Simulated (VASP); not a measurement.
# Ga3AsN2 (P3m1) in VASP: notebook

The runs below take Ga3AsN2 through single point, relaxation of cell and atoms, with PBE.

Program: VASP 6.6.1. These are calculated values, not measurements. Logs are shortened: lines on timing, memory, paths and dates and some standing lists are left out, and cuts for length are marked.

## (1) The cell of the first run

It takes space group P3m1 (No. 156, trigonal). The conventional cell has a = 3.461 Å, b = 3.461 Å, c = 8.846 Å, α = 90.00°, β = 90.00°, γ = 120.00°. Within 2.6 Å of Ga (site symmetry 3m) lie 4 N at 1.99 to 2.08 Å. Within 2.7 Å of Ga (site symmetry 3m) lie 3 N at 2.07 Å and 1 As at 2.52 Å. Ga (site symmetry 3m) has 1 N at 1.96 Å and 3 As at 2.35 Å within 2.6 Å. As (site symmetry 3m) has 4 Ga at 2.35 to 2.52 Å within 3.1 Å. N (site symmetry 3m) has 4 Ga at 1.99 to 2.07 Å within 2.6 Å. Within 2.6 Å of N (site symmetry 3m) lie 4 Ga at 1.96 to 2.08 Å.

## (2) Single point, PBE

INCAR reads:

```
PREC = Accurate ; ENCUT = 520
EDIFF = 1E-6 ; ISMEAR = 0
SIGMA = 0.1 ; LREAL = F
LASPH = T ; NELM = 100
ALGO = Normal ; ISIF = 2
LWAVE = F ; LCHARG = T
GGA = PE ; LELF = T
LVHAR = T ; NBANDS = 36
```

KPOINTS reads:

```
regular mesh
0
Gamma
  6 6 2
```

POSCAR reads:

```
Ga3AsN2
1.0
    3.4614926513      0.0000000028      0.0000000000
   -1.7307463281      2.9977405697      0.0000000000
    0.0000000000      0.0000000000      8.8457604300
Ga As N
3 1 2
Direct
    0.0000000000      0.0000000000     -0.0028739766
    0.6666666667      0.3333333333      0.7093994884
    0.3333333333      0.6666666667      0.2838078962
    0.6666666667      0.3333333333      0.4245735880
    0.0000000000      0.0000000000      0.7723662093
    0.3333333333      0.6666666667      0.0627267948
```

Potentials or basis: VASP PAW PBE potentials, release 64 (Ga_d, As, N).

Started as:

```bash
> cat potpaw_PBE.64/Ga_d/POTCAR potpaw_PBE.64/As/POTCAR potpaw_PBE.64/N/POTCAR > POTCAR
> mpirun -np 1 vasp_std > vasp.out
```

OUTCAR:

```text
PREC = Accurate
   ENCUT = 520
   EDIFF = 1E-6
   ISMEAR = 0
   LREAL = F
   LASPH = T
   NELM = 100
   ISIF = 2
   GGA = PE

 ion  position               nearest neighbor table
   1  0.000  0.000  0.997-   5 1.99   6 2.08   6 2.08   6 2.08
   2  0.667  0.333  0.709-   5 2.07   5 2.07   5 2.07   4 2.52
   3  0.333  0.667  0.284-   6 1.96   4 2.35   4 2.35   4 2.35
   4  0.667  0.333  0.425-   3 2.35   3 2.35   3 2.35   2 2.52
   5  0.000  0.000  0.772-   1 1.99   2 2.07   2 2.07   2 2.07
   6  0.333  0.667  0.063-   3 1.96   1 2.08   1 2.08   1 2.08

  LATTYP: Found a hexagonal cell.
 ALAT       =     3.4614926513
 C/A-ratio  =     2.5554757213

  Lattice vectors:

 A1 = (   3.4614926513,   0.0000000028,   0.0000000000)
 A2 = (  -1.7307463281,   2.9977405697,   0.0000000000)
 A3 = (   0.0000000000,   0.0000000000,   8.8457604300)

Analysis of symmetry for initial positions (statically):
=====================================================================
 Subroutine PRICEL returns:
 Original cell was already a primitive cell.

 Routine SETGRP: Setting up the symmetry group for a
 hexagonal supercell.

 Subroutine GETGRP returns: Found  6 space group operations
 (whereof  6 operations were pure point group operations)
 out of a pool of 24 trial point group operations.

The static configuration has the point symmetry C_3v.

Analysis of symmetry for dynamics (positions and initial velocities):
=====================================================================
 Subroutine PRICEL returns:
 Original cell was already a primitive cell.

 Routine SETGRP: Setting up the symmetry group for a
 hexagonal supercell.

 Subroutine GETGRP returns: Found  6 space group operations
 (whereof  6 operations were pure point group operations)
 out of a pool of 24 trial point group operations.

The dynamic configuration has the point symmetry C_3v.

 Subroutine INISYM returns: Found  6 space group operations
 (whereof  6 operations are pure point group operations),
 and found     1 'primitive' translations

----------------------------------------------------------------------------------------

                                     Primitive cell

  volume of cell :      91.7894

  direct lattice vectors                    reciprocal lattice vectors
     3.461492651  0.000000003  0.000000000     0.288892712  0.166792285  0.000000000
    -1.730746328  2.997740570  0.000000000    -0.000000000  0.333584570  0.000000000
     0.000000000  0.000000000  8.845760430     0.000000000  0.000000000  0.113048506

  length of vectors
     3.461492651  3.461492651  8.845760430     0.333584570  0.333584570  0.113048506

  position of ions in fractional coordinates (direct lattice)
     0.000000000  0.000000000  0.997126023
     0.666666667  0.333333333  0.709399488
     0.333333333  0.666666667  0.283807896
     0.666666667  0.333333333  0.424573588
     0.000000000  0.000000000  0.772366209
     0.333333333  0.666666667  0.062726795

  ion indices of the primitive-cell ions
   primitive index   ion index
                 1           1
                 2           2
                 3           3
                 4           4
                 5           5
                 6           6

----------------------------------------------------------------------------------------

 KPOINTS: regular mesh

Automatic generation of k-mesh.
 Grid dimensions read from file:
 generate k-points for:    6    6    2

 Generating k-lattice:

  Cartesian coordinates                     Fractional coordinates (reciprocal lattice)
     0.048148785  0.027798714  0.000000000     0.166666667  0.000000000  0.000000000
    -0.000000000  0.055597428  0.000000000     0.000000000  0.166666667  0.000000000
     0.000000000  0.000000000  0.056524253     0.000000000  0.000000000  0.500000000

  Length of vectors
     0.055597428  0.055597428  0.056524253

  Shift w.r.t. Gamma in fractional coordinates (k-lattice)
     0.000000000  0.000000000  0.000000000

 Subroutine IBZKPT returns following result:
 ===========================================

 Found     14 irreducible k-points:

 Following reciprocal coordinates:
            Coordinates               Weight
  0.000000  0.000000  0.000000      1.000000
  0.166667 -0.000000  0.000000      6.000000
  0.333333  0.000000  0.000000      6.000000
  0.500000  0.000000  0.000000      3.000000
  0.166667  0.166667  0.000000      6.000000
  0.333333  0.166667  0.000000     12.000000
  0.333333  0.333333  0.000000      2.000000
  0.000000  0.000000  0.500000      1.000000
  0.166667 -0.000000  0.500000      6.000000
  0.333333  0.000000  0.500000      6.000000
  0.500000  0.000000  0.500000      3.000000
  0.166667  0.166667  0.500000      6.000000
  0.333333  0.166667  0.500000     12.000000
  0.333333  0.333333  0.500000      2.000000
   k-points           NKPTS =     14   k-points in BZ     NKDIM =     14   number of bands    NBANDS=     36
   number of dos      NEDOS =    301   number of ions     NIONS =      6
   total plane-waves  NPLWV =  54880
   dimension x,y,z NGX =    28 NGY =   28 NGZ =   70
   dimension x,y,z NGXF=    56 NGYF=   56 NGZF=  140
   ions per type =               3   1   2
   NGX,Y,Z   is equivalent  to a cutoff of  13.45, 13.45, 13.16 a.u.
   NGXF,Y,Z  is equivalent  to a cutoff of  26.90, 26.90, 26.31 a.u.
 SYSTEM =  unknown system
   PREC   = accura    normal or accurate (medium, high low for compatibility)
   ISTART =      0    job   : 0-new  1-cont  2-samecut
   ICHARG =      2    charge: 1-file 2-atom 10-const
   ISPIN  =      1    spin polarized calculation?
   LNONCOLLINEAR =      F non collinear calculations
   LSORBIT =      F    spin-orbit coupling
   LASPH  =      T    aspherical Exc in radial PAW
   ENCUT  =  520.0 eV  38.22 Ry    6.18 a.u.   6.44  6.44 16.45*2*pi/ulx,y,z
   NELM   =    100;   NELMIN=  2; NELMDL= -5     # of ELM steps
   EDIFF  = 0.1E-05   stopping-criterion for ELM
   LREAL  =      F    real-space projection
   EDIFFG = 0.1E-04   stopping-criterion for IOM
   NSW    =      0    number of steps for IOM
   IBRION =     -1    ionic relax: 0-MD 1-quasi-New 2-CG
   NFREE  =      0    steps in history (QN), initial steepest desc. (CG)
   ISIF   =      2    stress and relaxation
   ISYM   =      2    0-nonsym 1-usesym 2-fastsym
   POTIM  = 0.5000    time-step for ionic-motion
   TEBEG  =    0.0;   TEEND  =   0.0 temperature during run
   PSTRESS=    0.0 pullay stress
   NELECT =      54.0000    total number of electrons
   NUPDOWN=      -1.0000    fix difference up-down
   EMIN   =  10.00;   EMAX   =-10.00  energy-range for DOS
   EFERMI =   0.00;   METHOD = LEGACY
   ISMEAR =     0;   SIGMA  =   0.10  broadening in eV -4-tet -1-fermi 0-gaus
   EFERMI_NEDOS =   21; number of points for ismear=-14 and -15
   IALGO  =     38    algorithm
   IMIX   =      4    mixing-type and parameters
     AMIX     =   0.40;   BMIX     =  1.00
     AMIX_MAG =   1.60;   BMIX_MAG =  1.00
  volume/ion in A,a.u.               =      15.30       103.24
  Fermi-wavevector in a.u.,A,eV,Ry     =   1.371751  2.592233 25.602084  1.881700
  Thomas-Fermi vector in A             =   2.497420
   LORBIT       =      0    0 simple, 1 ext, 2 COOP (PROOUT), +10 PAW based schemes
   GGA     = PE    functional components
   LHFCALC =     F    Hartree Fock is set to
   AEXX    =    0.0000 exact exchange contribution
   IVDW    =     0    specifies the selected vdW correction
   LEPSILON=     F    determine dielectric tensor
   LRPA    =     F    only Hartree local field effects (RPA)
 non-spin polarized calculation
 Gauss-broadening in eV      SIGMA  =   0.10
  energy-cutoff  :      520.00
  volume of cell :       91.79
 maximum number of plane-waves:      2492
 NGX is ok and might be reduce to    28

 number of electron      53.9999994 magnetization

 Free energy of the ion-electron system (eV)
  ---------------------------------------------------
  ext. energy  EPLUGINS =         0.00000000
  ---------------------------------------------------
  free energy    TOTEN  =       -30.72391344 eV

  energy without entropy =      -30.71421070  energy(sigma->0) =      -30.71906207

 E-fermi :   6.1210     XC(G=0): -10.6957

 val. band max:        6.1065302264   @ k =   0.1667  -0.0000   0.5000
 cond. band min:       6.3876648516   @ k =   0.5000   0.0000   0.0000
 fundamental gap:      0.2811346252
 Fermi energy:         6.1209772061

 k-point     1 :       0.0000    0.0000    0.0000
  band No.  band energies     occupation
      1     -10.9524      2.00000
      2     -10.7457      2.00000
      3      -9.7916      2.00000
      4      -9.7916      2.00000
      5      -9.7796      2.00000
      6      -9.6942      2.00000
[... 28 lines left out ...]
     35      12.5775      0.00000
     36      12.6847      0.00000

 k-point     2 :       0.1667   -0.0000    0.0000
  band No.  band energies     occupation
      1     -10.8558      2.00000
      2     -10.7106      2.00000
      3      -9.8269      2.00000
      4      -9.7759      2.00000
      5      -9.7092      2.00000
      6      -9.6848      2.00000
[... 28 lines left out ...]
     35      12.3074      0.00000
     36      12.9361      0.00000

 k-point     3 :       0.3333    0.0000    0.0000
  band No.  band energies     occupation
      1     -10.7342      2.00000
      2     -10.6634      2.00000
      3      -9.8213      2.00000
      4      -9.7592      2.00000
      5      -9.7243      2.00000
      6      -9.6477      2.00000
[... 28 lines left out ...]
     35      12.1556      0.00000
     36      12.7753      0.00000
[... 352 lines left out ...]
 k-point    13 :       0.3333    0.1667    0.5000
  band No.  band energies     occupation
      1     -10.7014      2.00000
      2     -10.6443      2.00000
      3      -9.8125      2.00000
      4      -9.7678      2.00000
      5      -9.7193      2.00000
      6      -9.6442      2.00000
[... 28 lines left out ...]
     35      12.5538      0.00000
     36      12.8630      0.00000

 k-point    14 :       0.3333    0.3333    0.5000
  band No.  band energies     occupation
      1     -10.6881      2.00000
      2     -10.6339      2.00000
      3      -9.8042      2.00000
      4      -9.7747      2.00000
      5      -9.7122      2.00000
      6      -9.6492      2.00000
[... 28 lines left out ...]
     35      12.3176      0.00000
     36      13.1923      0.00000

------------------------ aborting loop because EDIFF is reached ----------------------------------------

  FORCE on cell =-STRESS in cart. coord.  units (eV):
  Direction    XX          YY          ZZ          XY          YZ          ZX
  --------------------------------------------------------------------------------------
  -------------------------------------------------------------------------------------
  Total        0.0689132      0.0689132      0.0617345     -0.0000000      0.0000000      0.0000000
  in kB        1.2028741      1.2028741      1.0775702     -0.0000000      0.0000000      0.0000000
  external PRESSURE =       1.1611061 kB  Pullay stress =       0.0000000 kB

 VOLUME and BASIS-vectors are now :
 -----------------------------------------------------------------------------
  energy-cutoff  :      520.00
  volume of cell :       91.79
      direct lattice vectors                 reciprocal lattice vectors
     3.461492651  0.000000003  0.000000000     0.288892712  0.166792285  0.000000000
    -1.730746328  2.997740570  0.000000000    -0.000000000  0.333584570  0.000000000
     0.000000000  0.000000000  8.845760430     0.000000000  0.000000000  0.113048506

 POSITION                                       TOTAL-FORCE (eV/Angst)
 -----------------------------------------------------------------------------------
      0.00000      0.00000      8.82034        -0.000000      0.000000     -0.015036
      1.73075      0.99925      6.27518         0.000000      0.000000      0.019015
     -0.00000      1.99849      2.51050         0.000000     -0.000000     -0.019152
      1.73075      0.99925      3.75568         0.000000     -0.000000      0.007818
      0.00000      0.00000      6.83217         0.000000     -0.000000     -0.007220
     -0.00000      1.99849      0.55487         0.000000     -0.000000      0.014575
 -----------------------------------------------------------------------------------
    total drift:                                0.000003     -0.000002      0.001281

  FREE ENERGIE OF THE ION-ELECTRON SYSTEM (eV)
  ---------------------------------------------------
  free  energy   TOTEN  =       -30.7239134364 eV

  energy  without entropy=      -30.7142106974  energy(sigma->0) =      -30.71906207
```

Wall time 1.9 min (1 thread of Intel Xeon 8259CL, shared host); peak memory 0.24 GiB.

What came out:

```yaml
Free_energy: -30.7239 eV
Pressure: 0.1 GPa
Largest_force: 0.019 eV/Å
Band_gap_on_the_k_mesh: zero (bands 27 and 28 overlap by 0.38 eV)
```

Forces on the atoms (eV/Å):
```
Ga   0.000  0.000 -0.015
Ga   0.000  0.000  0.019
Ga   0.000  0.000 -0.019
As   0.000  0.000  0.008
N    0.000  0.000 -0.007
N    0.000  0.000  0.015
```

Levels at points of the mesh, in eV from the Fermi level:
```
           k point  band 23  band 24  band 25  band 26  band 27  band 28  band 29  band 30  band 31  band 32
(0.00, 0.00, 0.00)    -2.88    -2.88    -2.35    -1.90     0.36     0.70     0.70     3.28     4.61     5.49
(0.50, 0.00, 0.00)    -4.65    -4.31    -3.81    -3.76    -1.40     0.27     1.72     2.04     2.49     3.66
(0.00, 0.00, 0.50)    -3.38    -2.87    -2.87    -0.36    -0.05     0.68     0.68     2.86     4.69     5.62
(0.50, 0.00, 0.50)    -4.93    -4.64    -3.83    -2.87    -1.34     0.49     1.28     1.69     2.67     3.92
```

Caveat: semilocal functionals underestimate gaps, and a narrow one can read as zero.

## (3) Single point, PBE

This run uses another cell than the first one, of 16.68 Å³/atom.

INCAR reads:

```
PREC = Accurate
ENCUT = 520
EDIFF = 1E-6
ISMEAR = 0
SIGMA = 0.1
LREAL = False
LASPH = True
NELM = 80
ALGO = Normal
ISIF = 2
LWAVE = False
LCHARG = False
GGA = PE
NBANDS = 36
```

KPOINTS is that of step 2.

POSCAR reads:

```
Ga3AsN2
1.0
    3.6134746900      0.0000000000      0.0000000000
   -1.8067373500      3.1293608800      0.0000000000
    0.0000000000      0.0000000000      8.8511692000
Ga As N
3 1 2
Direct
    0.0000000000      0.0000000000      0.0000000000
    0.6666666700      0.3333333300      0.6666666700
    0.3333333300      0.6666666700      0.3333333300
    0.6666666700      0.3333333300      0.4166666700
    0.0000000000      0.0000000000      0.7500000000
    0.3333333300      0.6666666700      0.0833333300
```

Potentials or basis: VASP PAW PBE potentials, release 64 (Ga_d, As, N).

Started as:

```bash
> cat potpaw_PBE.64/Ga_d/POTCAR potpaw_PBE.64/As/POTCAR potpaw_PBE.64/N/POTCAR > POTCAR
> mpirun -np 1 vasp_std > vasp.out
```

Run time: 1.8 min. Hardware: 1 thread of Intel Xeon 8259CL, shared host; peak memory 0.24 GiB.

The run converged. Its results:

| Quantity | Value |
| --- | --- |
| Free energy | -28.8371 eV |
| Pressure | -2.1 GPa |
| Largest force | 4.648 eV/Å |
| Band gap on the k mesh | zero (filled and empty bands touch) |

Forces on the atoms (eV/Å):
```
Ga   0.000  0.000 -0.155
Ga   0.000  0.000  4.648
Ga   0.000  0.000 -4.285
As   0.000  0.000 -0.381
N    0.000  0.000  0.248
N    0.000  0.000 -0.074
```

Stress tensor (GPa, compression positive):
```
-1.56  0.00  0.00
 0.00 -1.56  0.00
 0.00  0.00 -3.13
```

Levels at points of the mesh, in eV from the Fermi level:
```
           k point  band 23  band 24  band 25  band 26  band 27  band 28  band 29  band 30  band 31  band 32
(0.00, 0.00, 0.00)    -0.86    -0.86    -0.39    -0.23    -0.01    -0.01     1.89     3.24     5.23     5.23
(0.50, 0.00, 0.00)    -2.63    -2.32    -2.14    -1.50    -1.42     1.90     2.62     3.30     3.78     5.02
(0.00, 0.00, 0.50)    -1.08    -0.67    -0.67    -0.10    -0.10     1.28     1.47     3.33     5.26     5.26
(0.50, 0.00, 0.50)    -2.84    -2.52    -1.94    -1.08    -1.07     1.71     2.54     3.31     3.83     4.67
```

Caveat: semilocal functionals underestimate gaps, and a narrow one can read as zero; forces of over 1 eV/Å act on the atoms, so gaps and moduli don't describe the material at rest.

## (4) Relaxation of cell and atoms, PBE

This run uses another cell than the first one, of 16.68 Å³/atom.

INCAR reads:

```
PREC = Accurate
ENCUT = 600
EDIFF = 1E-6
ISMEAR = 0
SIGMA = 0.1
LREAL = F
LASPH = T
NELM = 60
ALGO = Normal
ISIF = 3
LWAVE = F
LCHARG = F
GGA = PE
IBRION = 2
NSW = 90
EDIFFG = -0.04
```

KPOINTS reads:

```
Automatic mesh
0
Gamma
  6 6 2
```

POSCAR is that of step 3.

Started as:

```bash
> cat potpaw_PBE.64/Ga_d/POTCAR potpaw_PBE.64/As/POTCAR potpaw_PBE.64/N/POTCAR > POTCAR
> mpirun -np 1 vasp_std > vasp.out
```

Run time: 17 min. Hardware: 1 thread of Intel Xeon 8259CL, shared host; peak memory 0.28 GiB.

It converged, with:

| Quantity | Value |
| --- | --- |
| Free energy | -30.7342 eV |
| Relaxed volume | 15.30 Å³/atom |
| Relaxed cell | a = 3.461 Å, b = 3.461 Å, c = 8.846 Å, α = 90.00°, β = 90.00°, γ = 120.00° |
| Space group after relaxing (to 0.1 Å) | P3m1 (No. 156) |
| Energy gained by relaxing | 315.7 meV/atom |
| Ionic steps | 11 |
| Pressure after relaxing | 0.1 GPa |
| Largest force after relaxing | 0.029 eV/Å |
| Band gap on the k mesh | zero (bands 27 and 28 overlap by 0.36 eV) |

Forces in eV/Å, atoms in the order of the input:
```
Ga   0.000  0.000 -0.006
Ga   0.000  0.000 -0.029
Ga   0.000  0.000  0.021
As   0.000  0.000 -0.014
N    0.000  0.000  0.018
N    0.000  0.000  0.009
```

Step by step:
```csv
step,energy change (eV),largest force (eV/Å),pressure (GPa),volume (Å³)
1,0.0000,4.6491,-2.12,100.09
2,-1.2519,1.9412,-2.67,96.92
3,-1.3596,2.6387,-1.23,95.38
4,-1.3697,2.2374,-1.82,95.74
5,-1.7866,0.9477,0.20,92.18
6,-1.8465,0.2911,1.91,90.28
7,-1.8777,0.5941,-0.97,92.50
8,-1.8829,0.4362,-0.21,91.87
9,-1.8935,0.0706,-0.10,91.90
10,-1.8936,0.0948,-0.08,91.90
11,-1.8941,0.0286,0.05,91.78
```

Final structure:
```
Ga As N
1.0
     3.46122    0.00000    0.00000
    -1.73061    2.99750    0.00000
     0.00000    0.00000    8.84635
Ga As N
3 1 2
Direct
  0.00000 0.00000 0.99701
  0.66667 0.33333 0.70991
  0.33333 0.66667 0.28354
  0.66667 0.33333 0.42474
  0.00000 0.00000 0.77224
  0.33333 0.66667 0.06256
```

Levels at points of the mesh, in eV from the Fermi level:
| k point | band 25 | band 26 | band 27 | band 28 | band 29 | band 30 |
| --- | --- | --- | --- | --- | --- | --- |
| (0.00, 0.00, 0.00) | -2.37 | -1.92 | 0.33 | 0.70 | 0.70 | 3.26 |
| (0.50, 0.00, 0.00) | -3.82 | -3.79 | -1.40 | 0.25 | 1.70 | 2.02 |
| (0.00, 0.00, 0.50) | -2.90 | -0.38 | -0.07 | 0.68 | 0.68 | 2.84 |
| (0.50, 0.00, 0.50) | -3.86 | -2.88 | -1.34 | 0.48 | 1.25 | 1.67 |

Caveat: semilocal functionals underestimate gaps, and a narrow one can read as zero.

[end of part 1 of 2]

The gap in the log of VASP goes by the Fermi energy; the results here count the filled bands.